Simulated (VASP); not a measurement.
# MgSe (F-43m) in VASP: notebook, part 2 of 2

VASP 6.6.1.

**3. Single point, BLYP**

Contents of INCAR:

```
SYSTEM = MgSe
AGGAC    = 1.0          
AGGAX    = 1.0          
ALDAC    = 0.0          
ALDAX    = 1.0          
ALGO     = Normal         ! electronic algorithm
EDIFF    = 1E-6           ! SCF threshold, eV
ENCUT    = 600            ! plane-wave cutoff, eV
GGA      = B5             ! functional
GGA_COMPAT= .FALSE.      
ISIF     = 2              ! what is computed and relaxed
ISMEAR   = 0              ! smearing method
LASPH    = .TRUE.         ! aspherical terms in the spheres
LCHARG   = .FALSE.        ! write CHGCAR
LREAL    = .FALSE.        ! projectors in reciprocal space
LWAVE    = .FALSE.        ! write WAVECAR
NBANDS   = 11             ! bands
NELM     = 120            ! most SCF steps
PREC     = Accurate       ! precision mode
SIGMA    = 0.1            ! smearing width, eV
```

Contents of KPOINTS:

```
k-points
0
G
  4 4 4
  0 0 0
```

Contents of POSCAR:

```
MgSe
1.0
    0.0000000000      2.9689276942      2.9689276942
    2.9689276942      0.0000000000      2.9689276942
    2.9689276942      2.9689276942      0.0000000000
Mg Se
1 1
Direct
    0.0000000000      0.0000000000      0.0000000000
    0.2500000000      0.2500000000      0.2500000000
```

Potentials or basis: VASP PAW PBE potentials, release 64 (Mg, Se).

Command:

```console
$ cat potpaw_PBE.64/Mg/POTCAR potpaw_PBE.64/Se/POTCAR > POTCAR
$ mpirun -np 1 vasp_std > vasp.out
```

OUTCAR:

```text
SYSTEM = MgSe
   EDIFF = 1E-6
   ENCUT = 600
   GGA = B5
   ISIF = 2
   ISMEAR = 0
   LASPH = .TRUE.
   LREAL = .FALSE.
   NELM = 120
   PREC = Accurate

 ion  position               nearest neighbor table
   1  0.000  0.000  0.000-   2 2.57   2 2.57   2 2.57   2 2.57
   2  0.250  0.250  0.250-   1 2.57   1 2.57   1 2.57   1 2.57

  LATTYP: Found a face centered cubic cell.
 ALAT       =     5.9378553884

  Lattice vectors:

 A1 = (   0.0000000000,   2.9689276942,   2.9689276942)
 A2 = (   2.9689276942,   0.0000000000,   2.9689276942)
 A3 = (   2.9689276942,   2.9689276942,   0.0000000000)

Analysis of symmetry for initial positions (statically):
=====================================================================
 Subroutine PRICEL returns:
 Original cell was already a primitive cell.

 Routine SETGRP: Setting up the symmetry group for a
 face centered cubic supercell.

 Subroutine GETGRP returns: Found 24 space group operations
 (whereof 24 operations were pure point group operations)
 out of a pool of 48 trial point group operations.

The static configuration has the point symmetry T_d .

Analysis of symmetry for dynamics (positions and initial velocities):
=====================================================================
 Subroutine PRICEL returns:
 Original cell was already a primitive cell.

 Routine SETGRP: Setting up the symmetry group for a
 face centered cubic supercell.

 Subroutine GETGRP returns: Found 24 space group operations
 (whereof 24 operations were pure point group operations)
 out of a pool of 48 trial point group operations.

The dynamic configuration has the point symmetry T_d .

 Subroutine INISYM returns: Found 24 space group operations
 (whereof 24 operations are pure point group operations),
 and found     1 'primitive' translations

----------------------------------------------------------------------------------------

                                     Primitive cell

  volume of cell :      52.3394

  direct lattice vectors                    reciprocal lattice vectors
     0.000000000  2.968927694  2.968927694    -0.168410972  0.168410972  0.168410972
     2.968927694  0.000000000  2.968927694     0.168410972 -0.168410972  0.168410972
     2.968927694  2.968927694  0.000000000     0.168410972  0.168410972 -0.168410972

  length of vectors
     4.198697811  4.198697811  4.198697811     0.291696361  0.291696361  0.291696361

  position of ions in fractional coordinates (direct lattice)
     0.000000000  0.000000000  0.000000000
     0.250000000  0.250000000  0.250000000

  ion indices of the primitive-cell ions
   primitive index   ion index
                 1           1
                 2           2

----------------------------------------------------------------------------------------

 KPOINTS: k-points

Automatic generation of k-mesh.
 Grid dimensions read from file:
 generate k-points for:    4    4    4

 Generating k-lattice:

  Cartesian coordinates                     Fractional coordinates (reciprocal lattice)
    -0.042102743  0.042102743  0.042102743     0.250000000  0.000000000  0.000000000
     0.042102743 -0.042102743  0.042102743     0.000000000  0.250000000  0.000000000
     0.042102743  0.042102743 -0.042102743     0.000000000  0.000000000  0.250000000

  Length of vectors
     0.072924090  0.072924090  0.072924090

  Shift w.r.t. Gamma in fractional coordinates (k-lattice)
     0.000000000  0.000000000  0.000000000

 Subroutine IBZKPT returns following result:
 ===========================================

 Found      8 irreducible k-points:

 Following reciprocal coordinates:
            Coordinates               Weight
  0.000000  0.000000  0.000000      1.000000
  0.250000  0.000000  0.000000      8.000000
  0.500000  0.000000  0.000000      4.000000
  0.250000  0.250000  0.000000      6.000000
  0.500000  0.250000  0.000000     24.000000
 -0.250000  0.250000  0.000000     12.000000
  0.500000  0.500000  0.000000      3.000000
 -0.250000  0.500000  0.250000      6.000000
   k-points           NKPTS =      8   k-points in BZ     NKDIM =      8   number of bands    NBANDS=     11
   number of dos      NEDOS =    301   number of ions     NIONS =      2
   total plane-waves  NPLWV =  46656
   dimension x,y,z NGX =    36 NGY =   36 NGZ =   36
   dimension x,y,z NGXF=    72 NGYF=   72 NGZF=   72
   ions per type =               1   1
   NGX,Y,Z   is equivalent  to a cutoff of  14.25, 14.25, 14.25 a.u.
   NGXF,Y,Z  is equivalent  to a cutoff of  28.51, 28.51, 28.51 a.u.
 SYSTEM =  MgSe
   PREC   = accura    normal or accurate (medium, high low for compatibility)
   ISTART =      0    job   : 0-new  1-cont  2-samecut
   ICHARG =      2    charge: 1-file 2-atom 10-const
   ISPIN  =      1    spin polarized calculation?
   LNONCOLLINEAR =      F non collinear calculations
   LSORBIT =      F    spin-orbit coupling
   LASPH  =      T    aspherical Exc in radial PAW
   ENCUT  =  600.0 eV  44.10 Ry    6.64 a.u.   8.39  8.39  8.39*2*pi/ulx,y,z
   NELM   =    120;   NELMIN=  2; NELMDL= -5     # of ELM steps
   EDIFF  = 0.1E-05   stopping-criterion for ELM
   LREAL  =      F    real-space projection
   EDIFFG = 0.1E-04   stopping-criterion for IOM
   NSW    =      0    number of steps for IOM
   IBRION =     -1    ionic relax: 0-MD 1-quasi-New 2-CG
   NFREE  =      0    steps in history (QN), initial steepest desc. (CG)
   ISIF   =      2    stress and relaxation
   ISYM   =      2    0-nonsym 1-usesym 2-fastsym
   POTIM  = 0.5000    time-step for ionic-motion
   TEBEG  =    0.0;   TEEND  =   0.0 temperature during run
   PSTRESS=    0.0 pullay stress
   NELECT =       8.0000    total number of electrons
   NUPDOWN=      -1.0000    fix difference up-down
   EMIN   =  10.00;   EMAX   =-10.00  energy-range for DOS
   EFERMI =   0.00;   METHOD = LEGACY
   ISMEAR =     0;   SIGMA  =   0.10  broadening in eV -4-tet -1-fermi 0-gaus
   EFERMI_NEDOS =   21; number of points for ismear=-14 and -15
   IALGO  =     38    algorithm
   IMIX   =      4    mixing-type and parameters
     AMIX     =   0.40;   BMIX     =  1.00
     AMIX_MAG =   1.60;   BMIX_MAG =  1.00
  volume/ion in A,a.u.               =      26.17       176.60
  Fermi-wavevector in a.u.,A,eV,Ry     =   0.875310  1.654096 10.424342  0.766168
  Thomas-Fermi vector in A             =   1.994963
   LORBIT       =      0    0 simple, 1 ext, 2 COOP (PROOUT), +10 PAW based schemes
   GGA     = B5    functional components
   LHFCALC =     F    Hartree Fock is set to
   AEXX    =    0.0000 exact exchange contribution
   IVDW    =     0    specifies the selected vdW correction
   LEPSILON=     F    determine dielectric tensor
   LRPA    =     F    only Hartree local field effects (RPA)
 non-spin polarized calculation
 Gauss-broadening in eV      SIGMA  =   0.10
  energy-cutoff  :      600.00
  volume of cell :       52.34
 maximum number of plane-waves:      1807
 NGX is ok and might be reduce to    36
   NGX = 17   NGY = 17   NGZ = 17

 number of electron       8.0000000 magnetization

 Free energy of the ion-electron system (eV)
  ---------------------------------------------------
  ext. energy  EPLUGINS =         0.00000000
  ---------------------------------------------------
  free energy    TOTEN  =        -6.65062805 eV

  energy without entropy =       -6.65062805  energy(sigma->0) =       -6.65062805

 E-fermi :   1.5169     XC(G=0):  -7.6758

 val. band max:        1.0903059938   @ k =   0.0000   0.0000   0.0000
 cond. band min:       3.8724117665   @ k =   0.0000   0.0000   0.0000
 fundamental gap:      2.7821057726
 Fermi energy:         1.5168666335

 k-point     1 :       0.0000    0.0000    0.0000
  band No.  band energies     occupation
      1     -10.5248      2.00000
      2       1.0903      2.00000
      3       1.0903      2.00000
      4       1.0903      2.00000
      5       3.8724      0.00000
      6       8.2636      0.00000
      7       8.2636      0.00000
      8       8.2636      0.00000
      9      11.4453      0.00000
     10      11.4453      0.00000
     11      12.8706      0.00000
[... 85 lines left out ...]
 k-point     8 :      -0.2500    0.5000    0.2500
  band No.  band energies     occupation
      1      -9.7853      2.00000
      2      -1.3857      2.00000
      3      -0.7547      2.00000
      4      -0.2739      2.00000
      5       6.4949      0.00000
      6       8.2152      0.00000
      7       8.7269      0.00000
      8       8.9407      0.00000
      9      12.6840      0.00000
     10      14.0736      0.00000
     11      14.6086      0.00000

------------------------ aborting loop because EDIFF is reached ----------------------------------------

  FORCE on cell =-STRESS in cart. coord.  units (eV):
  Direction    XX          YY          ZZ          XY          YZ          ZX
  --------------------------------------------------------------------------------------
  -------------------------------------------------------------------------------------
  Total        0.9457590      0.9457590      0.9457590      0.0000000      0.0000000      0.0000000
  in kB       28.9509079     28.9509079     28.9509079      0.0000000      0.0000000      0.0000000
  external PRESSURE =      28.9509079 kB  Pullay stress =       0.0000000 kB

 VOLUME and BASIS-vectors are now :
 -----------------------------------------------------------------------------
  energy-cutoff  :      600.00
  volume of cell :       52.34
      direct lattice vectors                 reciprocal lattice vectors
     0.000000000  2.968927694  2.968927694    -0.168410972  0.168410972  0.168410972
     2.968927694  0.000000000  2.968927694     0.168410972 -0.168410972  0.168410972
     2.968927694  2.968927694  0.000000000     0.168410972  0.168410972 -0.168410972

 POSITION                                       TOTAL-FORCE (eV/Angst)
 -----------------------------------------------------------------------------------
      0.00000      0.00000      0.00000         0.000000      0.000000      0.000000
      1.48446      1.48446      1.48446        -0.000000     -0.000000     -0.000000
 -----------------------------------------------------------------------------------
    total drift:                                0.000000      0.000000      0.000000

  FREE ENERGIE OF THE ION-ELECTRON SYSTEM (eV)
  ---------------------------------------------------
  free  energy   TOTEN  =        -6.6506280489 eV

  energy  without entropy=       -6.6506280488  energy(sigma->0) =       -6.65062805
```

Wall time 22 s (1 thread of AMD EPYC 7R13 (Zen 3), shared host); peak memory 0.17 GiB.

Results:

```
Free energy            : -6.6506 eV
Pressure               : 2.9 GPa
Band gap on the k mesh : 2.78 eV, direct
```

Caveat: the k points lie up to 0.46 Å⁻¹ apart; the PAW data sets were made with another functional, which shifts forces and pressure a little.

**4. Single point, PBE**

Contents of INCAR:

```
ALGO = Normal
EDIFF = 1E-6
ENCUT = 600
GGA = PE
GGA_COMPAT = False
ISIF = 2
ISMEAR = 0
LASPH = True
LCHARG = False
LREAL = False
LWAVE = False
NBANDS = 11
NELM = 120
PREC = Accurate
SIGMA = 0.1
```

Contents of KPOINTS:

```
k-points
0
Gamma
  4 4 4
```

POSCAR is that of step 3.

Command:

```console
$ cat potpaw_PBE.64/Mg/POTCAR potpaw_PBE.64/Se/POTCAR > POTCAR
$ mpirun -np 1 vasp_std > vasp.out
```

Run time: 11 s. Hardware: 1 thread of AMD EPYC 7R13 (Zen 3), shared host; peak memory 0.17 GiB.

Results (log left out):

```yaml
Free_energy: -7.4924 eV
Pressure: 1.4 GPa
Band_gap_on_the_k_mesh: 2.65 eV, direct
```

Levels at points of the mesh, in eV from the valence-band top:
| k point | band 1 | band 2 | band 3 | band 4 | band 5 | band 6 | band 7 | band 8 |
| --- | --- | --- | --- | --- | --- | --- | --- | --- |
| (0.00, 0.00, 0.00) | -11.61 | 0.00 | 0.00 | 0.00 | 2.65 | 7.12 | 7.12 | 7.12 |
| (0.50, 0.00, 0.00) | -11.05 | -3.22 | -0.37 | -0.37 | 4.23 | 6.93 | 6.93 | 8.20 |
| (0.50, 0.50, 0.00) | -10.86 | -2.95 | -1.11 | -1.11 | 3.42 | 4.89 | 10.75 | 11.30 |

Caveat: the k points lie up to 0.46 Å⁻¹ apart. As with any semilocal functional, this PBE gap is likely too small.

**5. Single point, PBE+D4**

Contents of INCAR:

```
  PREC = Accurate
  ENCUT = 600
  EDIFF = 1E-6
  ISMEAR = 1
  SIGMA = 0.026
  LREAL = False
  LASPH = True
  NELM = 120
  ALGO = Normal
  ISIF = 2
  LWAVE = False
  LCHARG = True
  GGA = PE
  IVDW = 13
  LELF = True
  LVHAR = True
  NBANDS = 11
  GGA_COMPAT = False
```

Contents of KPOINTS:

```
regular mesh
0
Gamma
  4 4 4
```

POSCAR is that of step 4.

Potentials or basis: VASP PAW PBE potentials, release 64 (Mg, Se).

Command:

```console
$ cat potpaw_PBE.64/Mg/POTCAR potpaw_PBE.64/Se/POTCAR > POTCAR
$ mpirun -np 1 vasp_std > vasp.out
```

OUTCAR:

```text
PREC = Accurate
   ENCUT = 600
   EDIFF = 1E-6
   ISMEAR = 1
   LREAL = False
   LASPH = True
   NELM = 120
   ISIF = 2
   GGA = PE
   IVDW = 13

 ion  position               nearest neighbor table
   1  0.000  0.000  0.000-   2 2.57   2 2.57   2 2.57   2 2.57
   2  0.250  0.250  0.250-   1 2.57   1 2.57   1 2.57   1 2.57

  LATTYP: Found a face centered cubic cell.
 ALAT       =     5.9378553884

  Lattice vectors:

 A1 = (   0.0000000000,   2.9689276942,   2.9689276942)
 A2 = (   2.9689276942,   0.0000000000,   2.9689276942)
[... 280 lines left out ...]

  DFT-D4 for vdW energy calculation

  Edisp (eV):   -0.46586

  FORCE on cell =-STRESS in cart. coord.  units (eV):
  Direction    XX          YY          ZZ          XY          YZ          ZX
  --------------------------------------------------------------------------------------
  -------------------------------------------------------------------------------------
  Total      -0.06023    -0.06023    -0.06023     0.00000     0.00000     0.00000
  in kB      -1.84370    -1.84370    -1.84370     0.00000     0.00000     0.00000
  external pressure =       -1.84 kB  Pullay stress =        0.00 kB

 VOLUME and BASIS-vectors are now :
 -----------------------------------------------------------------------------
  energy-cutoff  :      600.00
  volume of cell :       52.34
      direct lattice vectors                 reciprocal lattice vectors
     0.000000000  2.968927694  2.968927694    -0.168410972  0.168410972  0.168410972
     2.968927694  0.000000000  2.968927694     0.168410972 -0.168410972  0.168410972
     2.968927694  2.968927694  0.000000000     0.168410972  0.168410972 -0.168410972

 POSITION                                       TOTAL-FORCE (eV/Angst)
 -----------------------------------------------------------------------------------
      0.00000      0.00000      0.00000         0.000000      0.000000      0.000000
      1.48446      1.48446      1.48446        -0.000000     -0.000000     -0.000000
 -----------------------------------------------------------------------------------
    total drift:                                0.000000      0.000000      0.000000

  FREE ENERGIE OF THE ION-ELECTRON SYSTEM (eV)
  ---------------------------------------------------
  free  energy   TOTEN  =        -7.9581500989 eV

  energy  without entropy=       -7.9582207608  energy(sigma->0) =       -7.95817365
```

stdout:

```text
POSCAR found type information on POSCAR MgSe
 POSCAR found :  2 types and       2 ions
 scaLAPACK will be used
 LDA part: xc-table for (Slater+PW92), standard interpolation
 POSCAR, INCAR and KPOINTS ok, starting setup
 FFT: planning ... GRIDC
 FFT: planning ... GRID_SOFT
 FFT: planning ... GRID
 WAVECAR not read
 entering main loop
```

Wall time 11 s (1 thread of AMD EPYC 7R13 (Zen 3), shared host); peak memory 0.17 GiB.

Results:

```
Free energy                : -7.9582 eV
Pressure                   : -0.2 GPa
Band gap on the k mesh     : 2.65 eV, direct
Dispersion energy per atom : -0.233 eV
```

Caveat: the k points lie up to 0.46 Å⁻¹ apart.

**6. Single point, PBE**

Contents of INCAR:

```
PREC = Accurate
ENCUT = 600
EDIFF = 1E-6
ISMEAR = 0
SIGMA = 0.01
LREAL = False
LASPH = True
NELM = 120
ALGO = Normal
ISIF = 2
LWAVE = False
LCHARG = False
GGA = PE
NBANDS = 11
GGA_COMPAT = False
```

KPOINTS is that of step 5.

POSCAR is that of step 5.

Potentials or basis: VASP PAW PBE potentials, release 64 (Mg, Se).

Command:

```console
$ cat potpaw_PBE.64/Mg/POTCAR potpaw_PBE.64/Se/POTCAR > POTCAR
$ mpirun -np 1 vasp_std > vasp.out
```

Run time: 9.2 s. Hardware: 1 thread of AMD EPYC 7R13 (Zen 3), shared host; peak memory 0.17 GiB.

The run converged. Its results:

```yaml
Free_energy: -7.4924 eV
Pressure: 1.4 GPa
Band_gap_on_the_k_mesh: 2.65 eV, direct
```

Levels at points of the mesh, in eV from the valence-band top:
```csv
k point,band 1,band 2,band 3,band 4,band 5,band 6,band 7,band 8,band 9
"(0.00, 0.00, 0.00)",-11.61,0.00,0.00,0.00,2.65,7.12,7.12,7.12,10.29
"(0.50, 0.00, 0.00)",-11.05,-3.22,-0.37,-0.37,4.23,6.93,6.93,8.20,11.60
"(0.50, 0.50, 0.00)",-10.86,-2.95,-1.11,-1.11,3.42,4.89,10.75,11.30,11.30
```

Caveat: the k points lie up to 0.46 Å⁻¹ apart.

**7. Overview**

| level | smearing | gap on the mesh (eV) | pressure (GPa) |
| --- | --- | --- | --- |
| PBE | tetrahedron | 2.65 | 1.4 |
| BLYP | gaussian 0.1 eV | 2.78 | 2.9 |
| PBE | gaussian 0.1 eV | 2.65 | 1.4 |
| PBE+D4 | methfessel-paxton 0.026 eV | 2.65 | -0.2 |
| PBE | gaussian 0.01 eV | 2.65 | 1.4 |

Alike in all rows: task single point; potentials or basis VASP PAW PBE potentials, release 64 (Mg, Se); no spin polarisation; cell as given; k mesh 4 × 4 × 4; cutoff (eV) 600.

Caveats: all runs use coarse meshes; the PAW data sets were made with another functional, which shifts forces and pressure a little (some runs).

Total energies depend on the potentials used, so only differences within one code and one set of settings carry meaning.
